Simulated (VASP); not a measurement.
# W (I4/mmm) in VASP: further runs, part 2 of 2

VASP 6.6.1.

## Step 3: Electric field gradients, LDA (zz strain of +2 %)

The input, INCAR:

```
SYSTEM = W
PREC = Accurate
ENCUT = 400
EDIFF = 1E-8
ISMEAR = -1
SIGMA = 0.05
LREAL = .False.
LASPH = .True.
NELM = 120
ALGO = Normal
ISIF = 2
LWAVE = .False.
LCHARG = .False.
LEFG = .True.
NBANDS = 13
GGA_COMPAT = .False.
```

The input, KPOINTS:

```
regular mesh
0
Gamma
  14 14 14
  0 0 0
```

The input, POSCAR:

```
W
1.0
    0.0000000000      2.0300000000      2.0706000000
    2.0300000000      0.0000000000      2.0706000000
    2.0300000000      2.0300000000      0.0000000000
W
1
Direct
    0.0000000000      0.0000000000      0.0000000000
```

Potentials or basis: VASP PAW LDA potentials, release 64 (W_sv).

Run with:

```bash
> cat potpaw_LDA.64/W_sv/POTCAR > POTCAR
> mpirun -np 1 vasp_std > vasp.out
```

OUTCAR:

```text
SYSTEM = W
   PREC = Accurate
   ENCUT = 400
   EDIFF = 1E-8
   ISMEAR = -1
   LREAL = .False.
   LASPH = .True.
   NELM = 120
   ISIF = 2

 ion  position               nearest neighbor table
   1  0.000  0.000  0.000-

  LATTYP: Found a body centered tetragonal cell.
 ALAT       =     2.8708535316
 C/A-ratio  =     1.4424978336

  Lattice vectors:

 A1 = (  -2.0300000000,   0.0000000000,   2.0706000000)
 A2 = (   2.0300000000,   0.0000000000,   2.0706000000)
 A3 = (   0.0000000000,   2.0300000000,  -2.0706000000)

Analysis of symmetry for initial positions (statically):
=====================================================================
 Subroutine PRICEL returns:
 Original cell was already a primitive cell.

 Routine SETGRP: Setting up the symmetry group for a
 body centered tetragonal supercell.

 Subroutine GETGRP returns: Found 16 space group operations
 (whereof 16 operations were pure point group operations)
 out of a pool of 16 trial point group operations.

The static configuration has the point symmetry D_4h.

Analysis of symmetry for dynamics (positions and initial velocities):
=====================================================================
 Subroutine PRICEL returns:
 Original cell was already a primitive cell.

 Routine SETGRP: Setting up the symmetry group for a
 body centered tetragonal supercell.

 Subroutine GETGRP returns: Found 16 space group operations
 (whereof 16 operations were pure point group operations)
 out of a pool of 16 trial point group operations.

The dynamic configuration has the point symmetry D_4h.

 Subroutine INISYM returns: Found 16 space group operations
 (whereof 16 operations are pure point group operations),
 and found     1 'primitive' translations

----------------------------------------------------------------------------------------

                                     Primitive cell

  volume of cell :      17.0655

  direct lattice vectors                    reciprocal lattice vectors
     0.000000000  2.030000000  2.070600000    -0.246305419  0.246305419  0.241475901
     2.030000000  0.000000000  2.070600000     0.246305419 -0.246305419  0.241475901
     2.030000000  2.030000000  0.000000000     0.246305419  0.246305419 -0.241475901

  length of vectors
     2.899704185  2.899704185  2.870853532     0.423843520  0.423843520  0.423843520

  position of ions in fractional coordinates (direct lattice)
     0.000000000  0.000000000  0.000000000

  ion indices of the primitive-cell ions
   primitive index   ion index
                 1           1

----------------------------------------------------------------------------------------

 KPOINTS: regular mesh

Automatic generation of k-mesh.
 Grid dimensions read from file:
 generate k-points for:   14   14   14

 Generating k-lattice:

[... 72 lines left out ...]
   NELECT =      14.0000    total number of electrons
   NUPDOWN=      -1.0000    fix difference up-down
   EMIN   =  10.00;   EMAX   =-10.00  energy-range for DOS
   EFERMI =   0.00;   METHOD = LEGACY
   ISMEAR =    -1;   SIGMA  =   0.05  broadening in eV -4-tet -1-fermi 0-gaus
   EFERMI_NEDOS =   21; number of points for ismear=-14 and -15
   IALGO  =     38    algorithm
   IMIX   =      4    mixing-type and parameters
     AMIX     =   0.40;   BMIX     =  1.00
     AMIX_MAG =   1.60;   BMIX_MAG =  1.00
  volume/ion in A,a.u.               =      17.07       115.16
  Fermi-wavevector in a.u.,A,eV,Ry     =   1.532539  2.896078 31.955656  2.348674
  Thomas-Fermi vector in A             =   2.639731
   LORBIT       =      0    0 simple, 1 ext, 2 COOP (PROOUT), +10 PAW based schemes
   GGA     = CA    functional components
   LHFCALC =     F    Hartree Fock is set to
   AEXX    =    0.0000 exact exchange contribution
   IVDW    =     0    specifies the selected vdW correction
   LEPSILON=     F    determine dielectric tensor
   LRPA    =     F    only Hartree local field effects (RPA)
 non-spin polarized calculation
  energy-cutoff  :      400.00
  volume of cell :       17.07
 maximum number of plane-waves:       323
   NGX =  9   NGY =  9   NGZ =  9

 number of electron      14.0000002 magnetization

 Free energy of the ion-electron system (eV)
  ---------------------------------------------------
  ext. energy  EPLUGINS =         0.00000000
  ---------------------------------------------------
  free energy    TOTEN  =       -13.53119221 eV

  energy without entropy =      -13.52086070  energy(sigma->0) =      -13.52602646

 E-fermi :   9.8096     XC(G=0): -13.4104

 val. band max:        9.8046963063   @ k =  -0.0714   0.3571   0.2857
 cond. band min:       9.8181880631   @ k =  -0.1429  -0.0000   0.0714
 fundamental gap:      0.0134917568
 Fermi energy:         9.8095629245

 k-point     1 :       0.0000    0.0000    0.0000
  band No.  band energies     occupation
      1     -63.4844      2.00000
      2     -27.4208      2.00000
      3     -27.4004      2.00000
      4     -27.4004      2.00000
      5       1.1198      2.00000
      6       9.1187      2.00000
      7       9.3635      1.99973
      8       9.3635      1.99973
      9      12.0057      0.00000
     10      12.3774      0.00000
     11      22.6536      0.00000
     12      27.2048      0.00000
     13      27.8107      0.00000
[... 354 lines left out ...]
  band No.  band energies     occupation
      1     -63.4317      2.00000
      2     -27.9237      2.00000
      3     -27.5396      2.00000
      4     -27.5322      2.00000
      5       3.7144      2.00000
      6       7.6278      2.00000
      7       9.3454      1.99981
      8      10.5007      0.00000
      9      11.6932      0.00000
     10      13.2663      0.00000
     11      24.3070      0.00000
     12      26.9926      0.00000
     13      29.1991      0.00000

 [... further k-points ...]

------------------------ aborting loop because EDIFF is reached ----------------------------------------

  FORCE on cell =-STRESS in cart. coord.  units (eV):
  Direction    XX          YY          ZZ          XY          YZ          ZX
  --------------------------------------------------------------------------------------
  -------------------------------------------------------------------------------------
  Total       -2.4268860     -2.4268860     -1.8597011      0.0000000     -0.0000000      0.0000000
  in kB     -227.8461398   -227.8461398   -174.5964689      0.0000000     -0.0000000      0.0000000
  external PRESSURE =    -210.0962495 kB  Pullay stress =       0.0000000 kB

 VOLUME and BASIS-vectors are now :
 -----------------------------------------------------------------------------
  energy-cutoff  :      400.00
  volume of cell :       17.07
      direct lattice vectors                 reciprocal lattice vectors
     0.000000000  2.030000000  2.070600000    -0.246305419  0.246305419  0.241475901
     2.030000000  0.000000000  2.070600000     0.246305419 -0.246305419  0.241475901
     2.030000000  2.030000000  0.000000000     0.246305419  0.246305419 -0.241475901

 POSITION                                       TOTAL-FORCE (eV/Angst)
 -----------------------------------------------------------------------------------
      0.00000      0.00000      0.00000        -0.000000      0.000000     -0.000000
 -----------------------------------------------------------------------------------
    total drift:                                0.000000      0.000000      0.000000

  FREE ENERGIE OF THE ION-ELECTRON SYSTEM (eV)
  ---------------------------------------------------
  free  energy   TOTEN  =       -13.5311922132 eV

  energy  without entropy=      -13.5208606995  energy(sigma->0) =      -13.52602646

 Electric field gradients (V/A^2)
---------------------------------------------------------------------
 ion       V_xx      V_yy      V_zz      V_xy      V_xz      V_yz
---------------------------------------------------------------------
   1       5.069     5.069   -10.138     0.001    -0.000    -0.000
---------------------------------------------------------------------

 Electric field gradients after diagonalization (V/A^2)
 (convention: |V_zz| > |V_xx| > |V_yy|)
----------------------------------------------------------------------
 ion       V_xx      V_yy      V_zz     asymmetry (V_yy - V_xx)/ V_zz
----------------------------------------------------------------------
   1       5.070     5.069   -10.138       0.000
----------------------------------------------------------------------

           NMR quadrupolar parameters

 Cq : quadrupolar parameter    Cq=e*Q*V_zz/h
 eta: asymmetry parameters     (V_yy - V_xx)/ V_zz
 Q  : nuclear electric quadrupole moment in mb (millibarn)
----------------------------------------------------------------------
 ion       Cq(MHz)       eta       Q (mb)
----------------------------------------------------------------------
   1      -0.025       0.000       1.000
----------------------------------------------------------------------
```

OSZICAR:

```text
N       E                     dE             d eps       ncg     rms          rms(c)
DAV:   1     0.719666892374E+02    0.71967E+02   -0.64701E+03  6417   0.102E+03
DAV:   2    -0.128646060499E+02   -0.84831E+02   -0.81681E+02  7034   0.277E+02
DAV:   3    -0.142467903474E+02   -0.13822E+01   -0.13747E+01  7009   0.357E+01
DAV:   4    -0.142528732450E+02   -0.60829E-02   -0.60826E-02  7119   0.256E+00
DAV:   5    -0.142529279775E+02   -0.54733E-04   -0.54731E-04  7054   0.229E-01    0.178E+01
DAV:   6    -0.136683703327E+02    0.58456E+00   -0.50387E-01  6764   0.889E+00    0.645E+00
DAV:   7    -0.135367519696E+02    0.13162E+00   -0.20361E-01  7139   0.522E+00    0.553E-01
DAV:   8    -0.135313133218E+02    0.54386E-02   -0.43469E-03  6419   0.881E-01    0.738E-02
DAV:   9    -0.135311881999E+02    0.12512E-03   -0.11471E-04  7498   0.112E-01    0.357E-02
DAV:  10    -0.135311922611E+02   -0.40611E-05   -0.50063E-06  6864   0.278E-02    0.320E-03
DAV:  11    -0.135311922150E+02    0.46110E-07   -0.16684E-07  6944   0.428E-03    0.534E-04
DAV:  12    -0.135311922132E+02    0.18094E-08   -0.25858E-09  4367   0.569E-04
   1 F= -.13531192E+02 E0= -.13526026E+02  d E =-.103315E-01
```

It took 39 s on 1 thread of Intel Xeon 8481C, shared host; peak memory 0.14 GiB.

Results:

```
Free energy                             : -13.5312 eV
Pressure                                : -21.0 GPa
Band gap on the k mesh                  : zero (bands 7 and 8 overlap by 3.57 eV)
Largest electric field gradient by atom : W -10.1 V/Å²
```

Levels at points of the mesh, in eV from the Fermi level:
```tsv
k point	band 4	band 5	band 6	band 7	band 8	band 9	band 10	band 11
(0.00, 0.00, 0.00)	-37.21	-8.69	-0.69	-0.45	-0.45	2.20	2.57	12.84
(0.50, 0.00, 0.00)	-37.33	-5.36	-0.88	-0.61	0.69	4.66	4.82	9.72
(0.50, 0.50, 0.00)	-37.56	-5.22	-4.23	2.74	4.71	5.43	5.43	11.69
(0.50, 0.00, 0.50)	-37.59	-5.19	-4.28	3.12	4.67	5.30	5.60	11.25
```

Electric field gradients, principal values (V/Å²):
| atom | least | middle | greatest (by size) |
| --- | --- | --- | --- |
| 1 W | 5.069 | 5.070 | -10.138 |

Caveat: the cell differs from its parent crystal (zz strain of +2 %); the stress differs along the axes, from -23 to -17 GPa; without QUAD_EFG the Cq values of the log hold for a quadrupole moment of 1 mb, not for the nuclei; spin-orbit coupling is left out, which moves the levels of the heavy elements.

## Step 4: Electric field gradients, LDA (zz strain of +2 %)

The input, INCAR:

```
PREC = Accurate
ENCUT = 400
EDIFF = 1E-8
ISMEAR = -1
SIGMA = 0.05
LREAL = False
LASPH = True
NELM = 120
ALGO = Normal
ISIF = 2
LWAVE = False
LCHARG = False
GGA = CA
LEFG = True
NBANDS = 13
GGA_COMPAT = False
```

The input, KPOINTS:

```
regular mesh
0
Gamma
  14 14 14
```

POSCAR is that of step 3.

Potentials or basis: VASP PAW LDA potentials, release 64 (W_sv).

Run with:

```bash
> cat potpaw_LDA.64/W_sv/POTCAR > POTCAR
> mpirun -np 1 vasp_std > vasp.out
```

OUTCAR:

```text
PREC = Accurate
   ENCUT = 400
   EDIFF = 1E-8
   ISMEAR = -1
   LREAL = False
   LASPH = True
   NELM = 120
   ISIF = 2
   GGA = CA

 ion  position               nearest neighbor table
   1  0.000  0.000  0.000-

  LATTYP: Found a body centered tetragonal cell.
 ALAT       =     2.8708535316
 C/A-ratio  =     1.4424978336

  Lattice vectors:

 A1 = (  -2.0300000000,   0.0000000000,   2.0706000000)
[... 589 lines left out ...]
 -----------------------------------------------------------------------------------
    total drift:                                0.000000      0.000000      0.000000

  FREE ENERGIE OF THE ION-ELECTRON SYSTEM (eV)
  ---------------------------------------------------
  free  energy   TOTEN  =       -13.5311922132 eV

  energy  without entropy=      -13.5208606995  energy(sigma->0) =      -13.52602646

 Electric field gradients (V/A^2)
---------------------------------------------------------------------
 ion       V_xx      V_yy      V_zz      V_xy      V_xz      V_yz
---------------------------------------------------------------------
   1       5.069     5.069   -10.138     0.001    -0.000    -0.000
---------------------------------------------------------------------

 Electric field gradients after diagonalization (V/A^2)
 (convention: |V_zz| > |V_xx| > |V_yy|)
----------------------------------------------------------------------
 ion       V_xx      V_yy      V_zz     asymmetry (V_yy - V_xx)/ V_zz
----------------------------------------------------------------------
   1       5.070     5.069   -10.138       0.000
----------------------------------------------------------------------

           NMR quadrupolar parameters

 Cq : quadrupolar parameter    Cq=e*Q*V_zz/h
 eta: asymmetry parameters     (V_yy - V_xx)/ V_zz
 Q  : nuclear electric quadrupole moment in mb (millibarn)
----------------------------------------------------------------------
 ion       Cq(MHz)       eta       Q (mb)
----------------------------------------------------------------------
   1      -0.025       0.000       1.000
----------------------------------------------------------------------
```

stdout:

```text
POSCAR found type information on POSCAR W
 POSCAR found :  1 types and       1 ions
 scaLAPACK will be used
 LDA part: xc-table for (Slater(with rela. corr.)+CA(PZ))
 , standard interpolation
 POSCAR, INCAR and KPOINTS ok, starting setup
 FFT: planning ... GRIDC
 FFT: planning ... GRID_SOFT
 FFT: planning ... GRID
 WAVECAR not read
 entering main loop
ion   1
```

Wall time 23 s (1 thread of Intel Xeon (Emerald Rapids), shared host); peak memory 0.14 GiB.

Results:

- Free energy: -13.5312 eV
- Pressure: -21.0 GPa
- Band gap on the k mesh: zero (bands 7 and 8 overlap by 3.57 eV)
- Largest electric field gradient by atom: W -10.1 V/Å²

Stress tensor (GPa, compression positive):
```
-22.78   0.00   0.00
  0.00 -22.78   0.00
  0.00   0.00 -17.46
```

Levels at points of the mesh, in eV from the Fermi level:
```tsv
k point	band 4	band 5	band 6	band 7	band 8	band 9	band 10	band 11
(0.00, 0.00, 0.00)	-37.21	-8.69	-0.69	-0.45	-0.45	2.20	2.57	12.84
(0.50, 0.00, 0.00)	-37.33	-5.36	-0.88	-0.61	0.69	4.66	4.82	9.72
(0.50, 0.50, 0.00)	-37.56	-5.22	-4.23	2.74	4.71	5.43	5.43	11.69
(0.50, 0.00, 0.50)	-37.59	-5.19	-4.28	3.12	4.67	5.30	5.60	11.25
```

Electric field gradients, principal values (V/Å²):
```
atom  least  middle  greatest (by size)
 1 W  5.069   5.070             -10.138
```

Caveat: the cell differs from its parent crystal (zz strain of +2 %); the stress differs along the axes, from -23 to -17 GPa; without QUAD_EFG the Cq values of the log hold for a quadrupole moment of 1 mb, not for the nuclei; spin-orbit coupling is left out, which moves the levels of the heavy elements.

## Step 5: Electric field gradients, LDA (zz strain of +1 %)

The input, INCAR:

```
PREC = Accurate
ENCUT = 400
EDIFF = 1E-8
ISMEAR = -1
SIGMA = 0.05
LREAL = F
LASPH = T
NELM = 120
ALGO = Normal
ISIF = 2
LWAVE = F
LCHARG = F
LEFG = T
NBANDS = 13
GGA_COMPAT = F
```

The input, KPOINTS:

```
Automatic mesh
0
Gamma
  14 14 14
```

The input, POSCAR:

```
W
1.0
    0.0000000000      2.0300000000      2.0503000000
    2.0300000000      0.0000000000      2.0503000000
    2.0300000000      2.0300000000      0.0000000000
W
1
Direct
    0.0000000000      0.0000000000      0.0000000000
```

Potentials or basis: VASP PAW LDA potentials, release 64 (W_sv).

Run with:

```bash
> cat potpaw_LDA.64/W_sv/POTCAR > POTCAR
> mpirun -np 1 vasp_std > vasp.out
```

OUTCAR:

```text
PREC = Accurate
   ENCUT = 400
   EDIFF = 1E-8
   ISMEAR = -1
   LREAL = F
   LASPH = T
   NELM = 120
   ISIF = 2

 ion  position               nearest neighbor table
   1  0.000  0.000  0.000-

  LATTYP: Found a body centered tetragonal cell.
 ALAT       =     2.8708535316
 C/A-ratio  =     1.4283556980

  Lattice vectors:

[... 590 lines left out ...]
 -----------------------------------------------------------------------------------
    total drift:                                0.000000     -0.000000     -0.000000

  FREE ENERGIE OF THE ION-ELECTRON SYSTEM (eV)
  ---------------------------------------------------
  free  energy   TOTEN  =       -13.5489454126 eV

  energy  without entropy=      -13.5384680505  energy(sigma->0) =      -13.54370673

 Electric field gradients (V/A^2)
---------------------------------------------------------------------
 ion       V_xx      V_yy      V_zz      V_xy      V_xz      V_yz
---------------------------------------------------------------------
   1       2.449     2.449    -4.898     0.001     0.000     0.000
---------------------------------------------------------------------

 Electric field gradients after diagonalization (V/A^2)
 (convention: |V_zz| > |V_xx| > |V_yy|)
----------------------------------------------------------------------
 ion       V_xx      V_yy      V_zz     asymmetry (V_yy - V_xx)/ V_zz
----------------------------------------------------------------------
   1       2.449     2.448    -4.898       0.000
----------------------------------------------------------------------

           NMR quadrupolar parameters

 Cq : quadrupolar parameter    Cq=e*Q*V_zz/h
 eta: asymmetry parameters     (V_yy - V_xx)/ V_zz
 Q  : nuclear electric quadrupole moment in mb (millibarn)
----------------------------------------------------------------------
 ion       Cq(MHz)       eta       Q (mb)
----------------------------------------------------------------------
   1      -0.012       0.000       1.000
----------------------------------------------------------------------
```

Run time: 49 s. Hardware: 1 thread of Intel Xeon (Emerald Rapids), shared host; peak memory 0.15 GiB.

Results:

| Item | Value |
| --- | --- |
| Free energy | -13.5489 eV |
| Pressure | -18.7 GPa |
| Band gap on the k mesh | zero (bands 7 and 8 overlap by 3.61 eV) |
| Largest electric field gradient by atom | W -4.9 V/Å² |

Electric field gradients, principal values (V/Å²):
```csv
atom,least,middle,greatest (by size)
1 W,2.448,2.449,-4.898
```

Caveat: the cell differs from its parent crystal (zz strain of +1 %); the cell stands under tension; without QUAD_EFG the Cq values of the log hold for a quadrupole moment of 1 mb, not for the nuclei; spin-orbit coupling is left out, which moves the levels of the heavy elements.

## Step 6: The runs side by side

| cell | gap on the mesh (eV) | pressure (GPa) |
| --- | --- | --- |
| a = 2.900, b = 2.900, c = 2.928 Å, angles 59.7, 59.7, 60.7°, 1 atom | none | -25.3 |
| a = 2.900, b = 2.900, c = 2.871 Å, angles 60.3, 60.3, 59.3°, 1 atom | none | -21.0 |
| a = 2.885, b = 2.885, c = 2.871 Å, angles 60.2, 60.2, 59.7°, 1 atom | none | -18.7 |

Alike in all rows: task electric field gradients; level LDA; potentials or basis VASP PAW LDA potentials, release 64 (W_sv); no spin polarisation; k mesh 14 × 14 × 14; cutoff (eV) 400; smearing fermi-dirac 0.05 eV.

Caveats: spin-orbit coupling is left out, which moves the levels of the heavy elements; the stress differs along the axes, from -29 to -23 GPa (at least some runs); the stress differs along the axes, from -23 to -17 GPa (at least some runs); the cell stands under tension (at least some runs).

Absolute energies hang on the potentials; compare differences alone.
